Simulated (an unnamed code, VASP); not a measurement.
Sr3Y: VASP beside the unnamed code

File INCAR:

```
SYSTEM = Sr3Y
  ALGO = Normal
  EDIFF = 1E-6
  ENCUT = 400
  GGA = CA
  GGA_COMPAT = .FALSE.
  ISIF = 2
  ISMEAR = -1
  LASPH = .TRUE.
  LCHARG = .TRUE.
  LELF = .TRUE.
  LREAL = .FALSE.
  LVHAR = .TRUE.
  LWAVE = .FALSE.
  NBANDS = 28
  NELM = 120
  PREC = Accurate
  SIGMA = 0.0816
```

The input KPOINTS:

```
k-points
0
G
  5 5 5
  0 0 0
```

File POSCAR:

```
Sr3Y
1.0
    6.0382738514      0.0000000000      0.0000000000
    0.0000000000      6.0382738514      0.0000000000
    0.0000000000      0.0000000000      6.0382738514
Y Sr
1 3
Direct
    0.0000000000      0.0000000000      0.0000000000
    0.5000000000      0.5000000000      0.0000000000
    0.5000000000      0.0000000000      0.5000000000
    0.0000000000      0.5000000000      0.5000000000
```

Input for the unnamed code:

```yaml
crystal:
  lattice:
    - [6.0382738514, 0.0, 0.0]
    - [0.0, 6.0382738514, 0.0]
    - [0.0, 0.0, 6.0382738514]
  atoms:
    - { symbol: "Y", position: [0.0, 0.0, 0.0] }
    - { symbol: Sr, position: [0.5, 0.5, 0.0] }
    - { symbol: Sr, position: [0.5, 0.0, 0.5] }
    - { symbol: Sr, position: [0.0, 0.5, 0.5] }
kpoints:
  mp_grid: { grid: [5, 5, 5] }
scf:
  occupations: { method: fermi_dirac, width: 0.0816 }
hamiltonian:
  xc: lda
  pseudopotentials: { kind: all_electron, lapw: { basis_error: 0.001 } }
output:
  forces: true
  stress: true
  eigenvalues: true
```

Alike in both runs: task single point; functional LDA; k mesh 5 × 5 × 5; occupations fermi-dirac, width 0.0816 eV; no spin polarisation.

```csv
,VASP,unnamed code
version,VASP 6.6.1,unnamed code
potentials or method,"VASP PAW LDA potentials, release 64 (Y_sv, Sr_sv), cutoff 400 eV","all-electron LAPW, scalar-relativistic"
```

VASP gave:

```
pressure (GPa) : -3.2
```

**Question.** Estimate the unnamed code's values.

**Answer.** Pressure (GPa): -3.1.

LDA's correlation is that of Perdew and Zunger in VASP and of Perdew and Wang (1992) in the unnamed code. The unnamed code ran all-electron here, and VASP with PAW potentials.

Run times:

- unnamed code: 7.6 s of wall time on 1 thread of an Arm Neoverse V1, started by `dft run input.yaml --threads 1 --pin off --max-ram 2560MiB --backend cpu --events-out ev --progress --plain --runs-dir out`.

Each run was timed once on a shared host, so it is rough. A time includes anything else that the run computed. The unnamed code was a development build. These times show the scale of the cost.
